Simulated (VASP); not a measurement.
Li3Sn:

```
CELL_PARAMETERS angstrom
0.00000 3.27187 3.27187
3.27187 0.00000 3.27187
3.27187 3.27187 0.00000
ATOMIC_POSITIONS crystal
Li 0.25000 0.25000 0.25000
Li 0.75000 0.75000 0.75000
Li 0.50000 0.50000 0.50000
Sn 0.00000 0.00000 0.00000
```

```yaml
Program: VASP 6.6.1
Task: relaxation of cell and atoms
Functional: LDA
Potentials_or_basis: VASP PAW LDA potentials, release 64 (Li_sv, Sn_d)
Cutoff: 750 eV
k_mesh: 6 × 6 × 6
Occupations: methfessel-paxton, width 0.05 eV
Spin: no spin polarisation
```

At the start: pressure -2.3 GPa; volume 17.51 Å³/atom.

Problem. How do energy, volume and symmetry change on relaxing?

Solution. Over 3 steps the energy falls by 9.6 meV/atom and the volume is 16.25 Å³/atom (-7.2 %); space group Fm-3m (No. 225, to 0.1 Å) before and after.

The path:
| step | energy change (eV) | largest force (eV/Å) | pressure (GPa) | volume (Å³) |
| --- | --- | --- | --- | --- |
| 1 | 0.0000 | 0.0000 | -2.28 | 70.05 |
| 2 | -0.0279 | 0.0000 | -1.28 | 67.56 |
| 3 | -0.0384 | 0.0000 | -0.03 | 65.00 |

Final structure:
```yaml
crystal:
  lattice:
    - [0.00000, 3.19131, 3.19131]
    - [3.19131, 0.00000, 3.19131]
    - [3.19131, 3.19131, 0.00000]
  atoms:
    - { symbol: Li, position: [0.25000, 0.25000, 0.25000] }
    - { symbol: Li, position: [0.75000, 0.75000, 0.75000] }
    - { symbol: Li, position: [0.50000, 0.50000, 0.50000] }
    - { symbol: Sn, position: [0.00000, 0.00000, 0.00000] }
```

The LDA cell relaxation behind this (4 atoms in its input) took 55 s of wall time on one MPI rank of Intel Xeon 8481C. Command: `mpirun -np 1 vasp_std > vasp.out`. The host was shared with other jobs, which can slow a run.
